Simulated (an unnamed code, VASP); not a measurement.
# Two plane-wave programs on Hf2Si

```xyz
6
Lattice="-3.2558 3.2671 2.5818 3.2697 -3.3037 2.6457 3.2289 3.2767 -2.6281" Properties=species:S:1:pos:R:3 pbc="T T T"
Hf    1.0092    2.2388    2.5590
Hf    2.1948   -1.0415    2.6239
Hf    2.2050    1.0141    0.0236
Hf    1.0171    4.2208   -0.0305
Si    0.0603    0.0105    3.9473
Si   -0.0401   -0.0213    1.3531
```

Change from the starting cell: kmesh displaced: [2, 2, 2] Gamma-centred.

Alike in both runs: task single point; functional PBEsol; k mesh 2 × 2 × 2; occupations gaussian, width 0.1 eV; no spin polarisation.

|  | VASP | unnamed code |
| --- | --- | --- |
| version | VASP 6.6.1 | unnamed code |
| potentials or method | VASP PAW PBE potentials, release 64 (Hf_pv, Si), cutoff 520 eV | scalar-relativistic, plane waves, PAW |
| valence electrons in the cell | 48 | 112 |

```csv
,VASP,unnamed code,unnamed code less VASP
gap on the k mesh at the Fermi level (eV),none,none,-
pressure (GPa),-3.0,-2.8,+0.18
"traceless stress, the component that is largest in VASP (GPa)",-3.43,-3.41,+0.021
rms of the force components (eV/Å),0.368,0.369,+0.0007
```

VASP's potentials were made for PBE, not for PBEsol. Atom by atom the forces differ by 0.007 eV/Å (rms over components). A gap of «none» marks a metal or a gap that the smearing closes. VASP's potentials hold 48 valence electrons a cell and the unnamed code's 112, so a difference there can come from the potentials and not from the codes.

The k mesh is coarse, so the values compare programs but aren't converged. Neither program's run includes spin-orbit coupling.

Cost of the runs:

|  | VASP | unnamed code |
| --- | --- | --- |
| wall time | not given | 7.6 s |
| run on | 1 core | 1 thread |
| processor | Intel Xeon 6975P-C (Granite Rapids) | Intel Xeon at 2.5 GHz (Skylake/Cascade Lake) |
| launch command | `mpirun -np 1 vasp_std > vasp.out` | `dft run input.yaml --threads 1 --pin off --max-ram 2560MiB --backend cpu --events-out ev --progress --plain --runs-dir out` |

Each run was timed once on a host shared with other jobs, which can slow it. A run may also have computed things that aren't shown. The unnamed code was a development build. These times show the scale of the cost.
